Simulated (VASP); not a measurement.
A run of VASP 6.6.1 is set up as follows.

INCAR

```
SYSTEM = Si2Ni
PREC = Accurate
ENCUT = 520
EDIFF = 1E-7
ISMEAR = 0
SIGMA = 0.1
LREAL = .FALSE.
LASPH = .TRUE.
NELM = 100
ALGO = Normal
ISIF = 2
LWAVE = .FALSE.
LCHARG = .FALSE.
GGA = PE
NBANDS = 27
```

File KPOINTS:

```
Automatic mesh
0
G
  10 10 8
  0 0 0
```

POSCAR

```
Si2Ni
1.0
    2.8867981181      2.8867981181      0.0000000000
   -2.8867981181      2.8867981181      0.0000000000
    0.0000000000      0.0000000000      5.2507045016
Si Ni
4 2
Direct
    0.0000000000      0.5000000000      0.7500000000
    0.5000000000      0.0000000000      0.7500000000
    0.5000000000      0.0000000000      0.2500000000
    0.0000000000      0.5000000000      0.2500000000
    0.0000000000      0.0000000000      0.0000000000
    0.5000000000      0.5000000000      0.5000000000
```

Potentials or basis: VASP PAW PBE potentials, release 64 (Si, Ni).

Launch:

```console
$ cat potpaw_PBE.64/Si/POTCAR potpaw_PBE.64/Ni/POTCAR > POTCAR
$ mpirun -np 1 vasp_std > vasp.out
```

(1) Estimate the pressure.

(2) Estimate the band gap on the k mesh.

Answers

(1) -9.5 GPa.

(2) zero (bands 18 and 19 overlap by 1.81 eV).

Caveat: the cell differs from its parent crystal (biaxial strain in the a-b plane: +6.0 %); the stress differs along the axes, from -11 to -6 GPa.

Cost: the PBE single point behind this (6 atoms in its input) needed 2.4 min of wall time on one MPI rank of AMD EPYC 9R14 (Zen 4). The host was shared, so the time is rough.
